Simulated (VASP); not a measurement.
Set up this calculation in VASP 6.6.1, as the native input.

| Quantity | Value |
| --- | --- |
| Task | single point |
| Functional | PBE |
| Dispersion | D3(BJ) |
| Potentials or basis | VASP PAW PBE potentials, release 64 (Sr_sv, Cl) |
| Cutoff | 400 eV |
| k mesh | 6 × 6 × 1 |
| Occupations | gaussian, width 0.02 eV |
| Spin | no spin polarisation |
| Dipole correction | yes |
| Further INCAR settings | ALGO = Normal; EDIFF = 1e-06; NBANDS = 19; NELMDL = -8 |

The structure of SrCl2 lies in POSCAR:

```
SrCl2
1.0
    4.2246822474      0.0000000000      0.0000000000
   -2.1123411237      3.6586821492      0.0000000000
    0.0000000000      0.0000000000     32.0000000000
Sr Cl
1 2
Direct
    0.0000000000      0.0000000000      0.5000000000
    0.3333333333      0.6666666667      0.5472575474
    0.6666666667      0.3333333333      0.4527424526
```

This cell differs from its parent crystal: biaxial strain -0.040, then relaxed in part.

These files were run (other wordings do the same):

INCAR

```
SYSTEM = SrCl2
PREC = Accurate
ENCUT = 400
EDIFF = 1E-6
ISMEAR = 0
SIGMA = 0.02
LREAL = .False.
LASPH = .True.
NELM = 120
ALGO = Normal
ISIF = 2
LWAVE = .False.
LCHARG = .False.
LDIPOL = .True.
IDIPOL = 3
DIPOL = 0.5 0.5 0.500
GGA = PE
IVDW = 12
NBANDS = 19
GGA_COMPAT = .False.
NELMDL = -8
```

KPOINTS

```
Automatic mesh
0
Gamma
  6 6 1
  0 0 0
```

Potentials or basis: VASP PAW PBE potentials, release 64 (Sr_sv, Cl).

The run is started by

```console
$ cat potpaw_PBE.64/Sr_sv/POTCAR potpaw_PBE.64/Cl/POTCAR > POTCAR
$ mpirun -np 1 vasp_std > vasp.out
```

It gave:

```yaml
Largest_force: 0.027 eV/Å
Band_gap_on_the_k_mesh: 6.02 eV (least direct gap 6.18 eV)
Dispersion_energy_per_atom: -0.137 eV
```

Caveat: the cell differs from its parent crystal (biaxial strain -0.040, then relaxed in part).

Wall time 110 s on 1 thread of Intel Xeon 8481C (shared host), peak memory 0.38 GiB.
